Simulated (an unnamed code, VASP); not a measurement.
**One calculation of W, two programs**

The input POSCAR:

```
W
1.0
   -1.5613594700      1.5199976588      1.5349157827
    1.5544197073     -1.5763231879      1.5843015492
    1.6482537781      1.6632174961     -1.5912413119
W
1
Direct
    0.0000000000      0.0000000000      0.0000000000
```

Contents of INCAR.step1:

```
SYSTEM = W
ALGO     = Normal         ! electronic algorithm
EDIFF    = 1E-5           ! SCF threshold, eV
ENCUT    = 550            ! plane-wave cutoff, eV
GGA      = PE             ! functional
GGA_COMPAT= .FALSE.      
ISMEAR   = 0              ! smearing method
LASPH    = .TRUE.         ! aspherical terms in the spheres
LCHARG   = .FALSE.        ! write CHGCAR
LREAL    = .FALSE.        ! projectors in reciprocal space
LWAVE    = .TRUE.         ! write WAVECAR
NBANDS   = 13             ! bands
NELM     = 120            ! most SCF steps
PREC     = Accurate       ! precision mode
SIGMA    = 0.15           ! smearing width, eV
```

Contents of INCAR.step2:

```
SYSTEM = W
ALGO     = Normal         ! electronic algorithm
EDIFF    = 1E-6           ! SCF threshold, eV
ENCUT    = 550            ! plane-wave cutoff, eV
GGA_COMPAT= .FALSE.      
ISIF     = 2              ! what is computed and relaxed
ISMEAR   = 0              ! smearing method
ISTART   = 1            
LASPH    = .TRUE.         ! aspherical terms in the spheres
LCHARG   = .FALSE.        ! write CHGCAR
LMIXTAU  = .TRUE.       
LREAL    = .FALSE.        ! projectors in reciprocal space
LWAVE    = .FALSE.        ! write WAVECAR
METAGGA  = R2SCAN         ! meta-GGA
NBANDS   = 13             ! bands
NELM     = 120            ! most SCF steps
PREC     = Accurate       ! precision mode
SIGMA    = 0.15           ! smearing width, eV
```

Contents of KPOINTS:

```
k-points
0
G
  16 16 16
  0 0 0
```

Input for the unnamed code:

```yaml
crystal:
  lattice:
    - [-1.56135947, 1.5199976588, 1.5349157827]
    - [1.5544197073, -1.5763231879, 1.5843015492]
    - [1.6482537781, 1.6632174961, -1.5912413119]
  atoms:
    - { symbol: W, position: [0.0, 0.0, 0.0] }
basis:
  ecutwfc: 500
kpoints:
  mp_grid: { grid: [16, 16, 16] }
hamiltonian:
  xc: r2scan
scf:
  occupations: { method: gaussian, width: 0.15 }
  algorithm: direct_min
  mixing: { preconditioner: resta }
output:
  forces: true
  eigenvalues: true
  stress: true
```

Alike in both runs: task single point; functional r2SCAN; k mesh 16 × 16 × 16; occupations gaussian, width 0.15 eV; no spin polarisation.

```csv
,VASP,unnamed code
version,VASP 6.6.1,unnamed code
potentials or method,"VASP PAW PBE potentials, release 64 (W_sv)","scalar-relativistic, plane waves, PAW"
plane-wave cutoff (eV),550,500
valence electrons in the cell,14,14
```

The unnamed code gave:

- gap on the k mesh at the Fermi level (eV): none
- pressure (GPa): 1.3
- traceless stress, the component that is largest in VASP (GPa): -8.50

Estimate VASP's values.

gap on the k mesh at the Fermi level (eV): none; pressure (GPa): 2.6; traceless stress, the component that is largest in VASP (GPa): -8.63.

VASP's potentials were made for PBE, not for r2SCAN. A gap of «none» marks a metal or a gap that the smearing closes.

Spin-orbit coupling is off throughout.

Time and hardware:

- unnamed code: 110 s of wall time on 1 thread of an Arm Neoverse V1, started by `dft run input.yaml --threads 1 --pin off --max-ram 2560MiB --backend cpu --events-out ev --progress --plain --runs-dir out`.

Each time is that of a single run on a host shared with other jobs, which can slow it. A time includes anything else that the run computed. The unnamed code was a development build.
